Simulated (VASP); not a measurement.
Here is a VASP 6.6.1 calculation.

Contents of INCAR:

```
SYSTEM = Al3Pd
PREC     = Accurate       ! precision mode
ENCUT    = 520            ! plane-wave cutoff, eV
EDIFF    = 1E-6           ! SCF threshold, eV
ISMEAR   = 1              ! smearing method
SIGMA    = 0.1            ! smearing width, eV
LREAL    = .False.        ! projectors in reciprocal space
LASPH    = .True.         ! aspherical terms in the spheres
NELM     = 60             ! most SCF steps
ALGO     = Normal         ! electronic algorithm
ISIF     = 2              ! what is computed and relaxed
LWAVE    = .False.        ! write WAVECAR
LCHARG   = .False.        ! write CHGCAR
GGA      = PS             ! functional
NBANDS   = 18             ! bands
```

File KPOINTS:

```
regular mesh
0
Gamma
  4 4 4
  0 0 0
```

The input POSCAR:

```
Al3Pd
1.0
    3.9022800000      0.0268200000     -0.0140200000
    0.0268200000      3.9178300000      0.0067400000
   -0.0140200000      0.0067400000      3.9476800000
Al Pd
3 1
Direct
    0.9833800000      0.4810900000      0.4730200000
    0.4706800000      0.9964500000      0.5086200000
    0.5171212203      0.5573562806      0.9528077898
    0.0111900000      0.9991600000      0.0361700000
```

Potentials or basis: VASP PAW PBE potentials, release 64 (Al, Pd).

The run is started by

```console
$ cat potpaw_PBE.64/Al/POTCAR potpaw_PBE.64/Pd/POTCAR > POTCAR
$ mpirun -np 1 vasp_std > vasp.out
```

**Question.** Predict the pressure.

**Answer.** 4.1 GPa.

**Question.** What does it give for the largest force?

**Answer.** 1.778 eV/Å.

Forces on the atoms (eV/Å):
```
Al   0.173  0.369  0.065
Al   0.413  0.792 -0.809
Al  -0.356 -1.336  1.118
Pd  -0.230  0.175 -0.374
```

Caveat: the k points lie up to 0.40 Å⁻¹ apart; the PAW data sets were made with another functional, which shifts forces and pressure a little.

Time and hardware: the PBEsol single point behind this (4 atoms in its input) took 61 s on one MPI rank of Intel Xeon 8259CL. The host was shared with other jobs.
